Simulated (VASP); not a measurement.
A run of VASP 6.6.1 is set up as follows.

Contents of INCAR:

```
SYSTEM = MgS
  PREC = Accurate
  ENCUT = 520
  EDIFF = 1E-7
  ISMEAR = 0
  SIGMA = 0.02
  LREAL = .FALSE.
  LASPH = .TRUE.
  NELM = 120
  ALGO = Normal
  ISIF = 2
  LWAVE = .FALSE.
  LCHARG = .FALSE.
  GGA = PE
  IBRION = 2
  NSW = 60
  EDIFFG = -0.002
  GGA_COMPAT = .FALSE.
  NELMIN = 4
```

The input KPOINTS:

```
regular mesh
0
G
  6 6 6
  0 0 0
```

POSCAR

```
MgS
1.0
    0.0163443287      2.6248991821      2.6085548535
    2.6248991821      0.0163443287      2.6085548535
    2.6412435108      2.6412435108      0.0000000000
Mg S
1 1
Direct
    0.0000000000      0.0000000000      0.0000000000
    0.5000000000      0.5000000000      0.5000000000
```

Potentials or basis: VASP PAW PBE potentials, release 64 (Mg, S).

The run is started by

```sh
$ cat potpaw_PBE.64/Mg/POTCAR potpaw_PBE.64/S/POTCAR > POTCAR
$ mpirun -np 1 vasp_std > vasp.out
```

**Question.** What does it give for the band gap on the k mesh?

**Answer.** 2.64 eV (least direct gap 3.48 eV).

Stress tensor (GPa, compression positive):
```
-0.83 -0.66  0.00
-0.66 -0.83  0.00
 0.00  0.00 -0.26
```

Caveat: the cell differs from its parent crystal (strained cell). A k mesh can miss the band edges.

The PBE relaxation behind this (2 atoms in its input) took 14 s on one MPI rank of Intel Xeon 8481C. The host was shared, so the time is rough.
